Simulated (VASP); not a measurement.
A run of VASP 6.6.1 is set up as follows.

File INCAR:

```
SYSTEM = TiAl
ALGO     = Fast           ! electronic algorithm
EDIFF    = 1E-6           ! SCF threshold, eV
ENCUT    = 520            ! plane-wave cutoff, eV
GGA      = PS             ! functional
ISIF     = 2              ! what is computed and relaxed
ISMEAR   = 0              ! smearing method
LASPH    = .TRUE.         ! aspherical terms in the spheres
LCHARG   = .FALSE.        ! write CHGCAR
LREAL    = .FALSE.        ! projectors in reciprocal space
LWAVE    = .FALSE.        ! write WAVECAR
NBANDS   = 32             ! bands
NELM     = 60             ! most SCF steps
PREC     = Accurate       ! precision mode
SIGMA    = 0.15           ! smearing width, eV
```

Contents of KPOINTS:

```
k-points
0
G
  14 14 5
  0 0 0
```

File POSCAR:

```
TiAl
1.0
    0.0000000000     -3.1560751060      0.0000000000
    0.0000000000      0.0000000000     -3.1560751060
    9.4682253181     -0.5260125177     -0.5260125177
Ti Al
3 3
Direct
   -0.1250000000     -0.1250000000      0.7500000000
   -0.0138888889     -0.0138888889      0.0833333333
   -0.0694444444     -0.0694444444      0.4166666667
    0.3472222222      0.3472222222      0.9166666667
    0.4583333333      0.4583333333      0.2500000000
    0.4027777778      0.4027777778      0.5833333333
```

Potentials or basis: VASP PAW PBE potentials, release 64 (Ti_sv, Al).

Launch:

```sh
$ cat potpaw_PBE.64/Ti_sv/POTCAR potpaw_PBE.64/Al/POTCAR > POTCAR
$ mpirun -np 1 vasp_std > vasp.out
```

Question: Estimate the band gap on the k mesh.

Answer: Zero (an odd number of electrons rules out a gap without spin polarisation).

Question: Estimate the pressure.

Answer: 4.0 GPa.

Question: What does it give for the largest force?

Answer: 4.578 eV/Å.

Stress tensor (GPa, compression positive):
```
7.25 6.99 6.99
6.99 2.42 5.25
6.99 5.25 2.42
```

Caveat: the cell differs from its parent crystal (the part above a cut slid along it); the cell stands under pressure; the PAW data sets were made with another functional, which shifts forces and pressure a little.

Time and hardware: the PBEsol single point behind this (6 atoms in its input) took 47 min on one MPI rank of AMD EPYC 7R43 (Zen 3). The host was shared, so the time is rough.
